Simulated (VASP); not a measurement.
# Ta (Fmmm) in VASP: further runs, part 2 of 2

VASP 6.6.1. The steps go on from the part before.

**4. Single point, PBEsol (strain +0.0250 x Voigt [0, 0, 0, 0, 0, 1])**

INCAR reads:

```
PREC     = Accurate       # precision mode
ENCUT    = 520            # plane-wave cutoff, eV
EDIFF    = 1E-7           # SCF threshold, eV
ISMEAR   = 0              # smearing method
SIGMA    = 0.15           # smearing width, eV
LREAL    = False          # projectors in reciprocal space
LASPH    = True           # aspherical terms in the spheres
NELM     = 80             # most SCF steps
ALGO     = Fast           # electronic algorithm
ISIF     = 2              # what is computed and relaxed
LWAVE    = False          # write WAVECAR
LCHARG   = False          # write CHGCAR
GGA      = PS             # functional
NBANDS   = 12             # bands
```

KPOINTS reads:

```
regular mesh
0
Gamma
  20 20 20
```

POSCAR reads:

```
Ta
1.0
   -1.6306390000      1.6306390000      1.6512800000
    1.6306390000     -1.6306390000      1.6512800000
    1.6719210000      1.6719210000     -1.6512800000
Ta
1
Direct
    0.0000000000      0.0000000000      0.0000000000
```

Potentials or basis: VASP PAW PBE potentials, release 64 (Ta_pv).

Launch:

```bash
$ cat potpaw_PBE.64/Ta_pv/POTCAR > POTCAR
$ mpirun -np 1 vasp_std > vasp.out
```

OUTCAR:

```text
PREC = Accurate
   ENCUT = 520
   EDIFF = 1E-7
   ISMEAR = 0
   LREAL = False
   LASPH = True
   NELM = 80
   ISIF = 2
   GGA = PS

 ion  position               nearest neighbor table
   1  0.000  0.000  0.000-

  LATTYP: Found a face centered orthorhombic cell.
 ALAT       =     3.3025600000
 B/A-ratio  =     1.3965358928
 C/A-ratio  =     1.4318912319

  Lattice vectors:

 A1 = (   3.3025600000,   0.0412820000,   0.0000000000)
 A2 = (   1.6719210000,   1.6719210000,   1.6512800000)
 A3 = (   1.6306390000,  -1.6306390000,   1.6512800000)

Analysis of symmetry for initial positions (statically):
=====================================================================
 Subroutine PRICEL returns:
 Original cell was already a primitive cell.

 Routine SETGRP: Setting up the symmetry group for a
 face centered orthorhombic supercell.

 Subroutine GETGRP returns: Found  8 space group operations
 (whereof  8 operations were pure point group operations)
 out of a pool of  8 trial point group operations.

The static configuration has the point symmetry D_2h.

Analysis of symmetry for dynamics (positions and initial velocities):
=====================================================================
 Subroutine PRICEL returns:
 Original cell was already a primitive cell.

 Routine SETGRP: Setting up the symmetry group for a
 face centered orthorhombic supercell.

 Subroutine GETGRP returns: Found  8 space group operations
 (whereof  8 operations were pure point group operations)
 out of a pool of  8 trial point group operations.

The dynamic configuration has the point symmetry D_2h.

 Subroutine INISYM returns: Found  8 space group operations
 (whereof  8 operations are pure point group operations),
 and found     1 'primitive' translations

----------------------------------------------------------------------------------------

[... 117 lines left out ...]
   AEXX    =    0.0000 exact exchange contribution
   IVDW    =     0    specifies the selected vdW correction
   LEPSILON=     F    determine dielectric tensor
   LRPA    =     F    only Hartree local field effects (RPA)
 non-spin polarized calculation
 RMM-DIIS sequential band-by-band and
 Gauss-broadening in eV      SIGMA  =   0.15
  energy-cutoff  :      520.00
  volume of cell :       18.01
 maximum number of plane-waves:       496
 NGX is ok and might be reduce to    24

 number of electron      11.0000001 magnetization

 Free energy of the ion-electron system (eV)
  ---------------------------------------------------
  ext. energy  EPLUGINS =         0.00000000
  ---------------------------------------------------
  free energy    TOTEN  =       -12.55246701 eV

  energy without entropy =      -12.53788056  energy(sigma->0) =      -12.54517378

 E-fermi :   5.3108     XC(G=0): -12.7293

 val. band max:        5.3087883614   @ k =   0.3500   0.3500   0.1000
 cond. band min:       5.3116794063   @ k =  -0.2500  -0.2500   0.1000
 fundamental gap:      0.0028910449
 Fermi energy:         5.3108270051

 k-point     1 :       0.0000    0.0000    0.0000
  band No.  band energies     occupation
      1     -27.7412      2.00000
      2     -27.7016      2.00000
      3     -27.6657      2.00000
      4      -2.6067      2.00000
      5       5.8395      0.00000
      6       6.0217      0.00000
      7       6.2446      0.00000
      8       9.3159      0.00000
      9       9.3387      0.00000
     10      20.1320      0.00000
     11      20.3689      0.00000
     12      20.6030      0.00000
[... 331 lines left out ...]
 k-point    24 :      -0.3500    0.0500    0.0000
  band No.  band energies     occupation
      1     -28.5914      2.00000
      2     -27.9878      2.00000
      3     -27.7179      2.00000
      4       0.6244      2.00000
      5       4.2916      2.00000
      6       5.1695      1.81729
      7       8.9187      0.00000
      8       9.8134      0.00000
      9      10.4016      0.00000
     10      19.2028      0.00000
     11      19.8973      0.00000
     12      20.2655      0.00000

 [... further k-points ...]

------------------------ aborting loop because EDIFF is reached ----------------------------------------

  FORCE on cell =-STRESS in cart. coord.  units (eV):
  Direction    XX          YY          ZZ          XY          YZ          ZX
  --------------------------------------------------------------------------------------
  -------------------------------------------------------------------------------------
  Total       -0.4038871     -0.4038871     -0.3898730     -0.2141645      0.0000000      0.0000000
  in kB      -35.9348900    -35.9348900    -34.6880171    -19.0547686      0.0000000      0.0000000
  external PRESSURE =     -35.5192657 kB  Pullay stress =       0.0000000 kB

 VOLUME and BASIS-vectors are now :
 -----------------------------------------------------------------------------
  energy-cutoff  :      520.00
  volume of cell :       18.01
      direct lattice vectors                 reciprocal lattice vectors
    -1.630639000  1.630639000  1.651280000    -0.003785534  0.302842726  0.302795407
     1.630639000 -1.630639000  1.651280000     0.302842726 -0.003785534  0.302795407
     1.671921000  1.671921000 -1.651280000     0.299057192  0.299057192  0.000000000

 POSITION                                       TOTAL-FORCE (eV/Angst)
 -----------------------------------------------------------------------------------
      0.00000      0.00000      0.00000        -0.000000      0.000000     -0.000000
 -----------------------------------------------------------------------------------
    total drift:                                0.000000      0.000000     -0.000000

  FREE ENERGIE OF THE ION-ELECTRON SYSTEM (eV)
  ---------------------------------------------------
  free  energy   TOTEN  =       -12.5524670077 eV

  energy  without entropy=      -12.5378805577  energy(sigma->0) =      -12.54517378
```

OSZICAR:

```text
N       E                     dE             d eps       ncg     rms          rms(c)
DAV:   1     0.610310760940E+02    0.61031E+02   -0.61033E+03 28032   0.875E+02
DAV:   2    -0.120298678383E+02   -0.73061E+02   -0.71188E+02 31092   0.246E+02
DAV:   3    -0.130619719791E+02   -0.10321E+01   -0.10225E+01 33412   0.276E+01
DAV:   4    -0.130646573831E+02   -0.26854E-02   -0.26851E-02 31052   0.157E+00
DAV:   5    -0.130646664683E+02   -0.90852E-05   -0.90855E-05 33532   0.861E-02    0.138E+01
RMM:   6    -0.126715215927E+02    0.39314E+00   -0.26767E-01 30172   0.420E+00    0.668E+00
RMM:   7    -0.125532851905E+02    0.11824E+00   -0.27204E-01 31737   0.411E+00    0.332E-01
RMM:   8    -0.125524105269E+02    0.87466E-03   -0.10846E-02 33656   0.973E-01    0.291E-01
RMM:   9    -0.125524881445E+02   -0.77618E-04   -0.14414E-03 35115   0.340E-01    0.615E-02
RMM:  10    -0.125524640607E+02    0.24084E-04   -0.21489E-04 34960   0.130E-01    0.943E-03
RMM:  11    -0.125524659201E+02   -0.18594E-05   -0.41560E-05 37123   0.503E-02    0.526E-03
RMM:  12    -0.125524666755E+02   -0.75544E-06   -0.65376E-06 37196   0.179E-02    0.183E-03
RMM:  13    -0.125524669169E+02   -0.24141E-06   -0.19737E-06 35085   0.997E-03    0.351E-03
RMM:  14    -0.125524670296E+02   -0.11267E-06   -0.39472E-07 27930   0.482E-03    0.125E-03
RMM:  15    -0.125524670077E+02    0.21954E-07   -0.13454E-07 23368   0.263E-03
   1 F= -.12552467E+02 E0= -.12545174E+02  d E =-.145864E-01
```

Wall time 88 s (1 thread of Intel Xeon 6975P-C (Granite Rapids), shared host); peak memory 0.35 GiB.

What came out:

```yaml
Free_energy: -12.5525 eV
Pressure: -3.6 GPa
Band_gap_on_the_k_mesh: zero (an odd number of electrons rules out a gap without spin polarisation)
```

Caveat: the cell differs from its parent crystal (strain +0.0250 x Voigt [0, 0, 0, 0, 0, 1]); the cell stands under tension; the PAW data sets were made with another functional, which shifts forces and pressure a little; spin-orbit coupling is left out, which moves the levels of the heavy elements.

**5. Single point, PBEsol (strain +0.0875 x Voigt [0, 0, 0, 0, 0, 1])**

INCAR reads:

```
SYSTEM = Ta
PREC = Accurate
ENCUT = 520
EDIFF = 1E-6
ISMEAR = 0
SIGMA = 0.15
LREAL = .False.
LASPH = .True.
NELM = 100
ALGO = Fast
ISIF = 2
LWAVE = .False.
LCHARG = .False.
GGA = PS
NBANDS = 12
```

KPOINTS reads:

```
Automatic mesh
0
Gamma
  20 20 20
  0 0 0
```

POSCAR reads:

```
Ta
1.0
   -1.5790365000      1.5790365000      1.6512800000
    1.5790365000     -1.5790365000      1.6512800000
    1.7235235000      1.7235235000     -1.6512800000
Ta
1
Direct
    0.0000000000      0.0000000000      0.0000000000
```

Launch:

```bash
$ cat potpaw_PBE.64/Ta_pv/POTCAR > POTCAR
$ mpirun -np 1 vasp_std > vasp.out
```

Run time: 68 s. Hardware: 1 thread of Intel Xeon 6975P-C (Granite Rapids), shared host; peak memory 0.34 GiB.

Results (log left out):

```yaml
Free_energy: -12.5256 eV
Pressure: -2.8 GPa
Band_gap_on_the_k_mesh: zero (an odd number of electrons rules out a gap without spin polarisation)
```

Stress tensor (GPa, compression positive):
```
-3.14 -5.52  0.00
-5.52 -3.14  0.00
 0.00  0.00 -2.19
```

Levels at points of the mesh, in eV from the Fermi level:
| k point | band 2 | band 3 | band 4 | band 5 | band 6 | band 7 | band 8 | band 9 | band 10 | band 11 |
| --- | --- | --- | --- | --- | --- | --- | --- | --- | --- | --- |
| (0.00, 0.00, 0.00) | -32.98 | -32.87 | -7.93 | 0.02 | 0.50 | 1.44 | 4.04 | 4.30 | 14.25 | 15.10 |
| (0.50, 0.00, 0.00) | -33.41 | -32.96 | -4.38 | -1.59 | 1.64 | 3.95 | 4.90 | 7.63 | 11.87 | 11.96 |
| (0.50, 0.50, 0.00) | -33.53 | -33.10 | -4.33 | -1.40 | 2.34 | 3.38 | 4.18 | 8.49 | 11.37 | 12.87 |
| (0.00, 0.00, 0.50) | -33.25 | -32.90 | -4.51 | -1.77 | 0.98 | 4.55 | 5.57 | 7.32 | 10.68 | 12.68 |
| (0.50, 0.50, 0.50) | -33.85 | -33.70 | -3.87 | -3.78 | 5.94 | 6.71 | 7.84 | 8.27 | 8.67 | 9.26 |

Caveat: the cell differs from its parent crystal (strain +0.0875 x Voigt [0, 0, 0, 0, 0, 1]); the PAW data sets were made with another functional, which shifts forces and pressure a little; spin-orbit coupling is left out, which moves the levels of the heavy elements.

**6. Summary**

```tsv
cell	further INCAR settings	gap on the mesh (eV)	pressure (GPa)
a = 2.789, b = 2.789, c = 2.932 Å, angles 109.5, 109.5, 107.4°, 1 atom	ALGO = Fast; EDIFF = 1e-06; NBANDS = 12	none	-3.0
a = 2.908, b = 2.908, c = 2.813 Å, angles 109.5, 109.5, 110.8°, 1 atom	ALGO = Fast; EDIFF = 1e-06; NBANDS = 12	none	-3.4
a = 2.836, b = 2.836, c = 2.884 Å, angles 109.5, 109.5, 108.8°, 1 atom	ALGO = Fast; EDIFF = 1e-07; NBANDS = 12	none	-3.6
a = 2.777, b = 2.777, c = 2.944 Å, angles 109.5, 109.5, 107.0°, 1 atom	ALGO = Fast; EDIFF = 1e-06; NBANDS = 12	none	-2.8
```

Alike in all rows: task single point; level PBEsol; potentials or basis VASP PAW PBE potentials, release 64 (Ta_pv); no spin polarisation; k mesh 20 × 20 × 20; cutoff (eV) 520; smearing gaussian 0.15 eV.

Caveats: the PAW data sets were made with another functional, which shifts forces and pressure a little; spin-orbit coupling is left out, which moves the levels of the heavy elements; the cell stands under tension (at least some runs).

Total energies depend on the potentials used, so only differences within one code and one set of settings carry meaning.
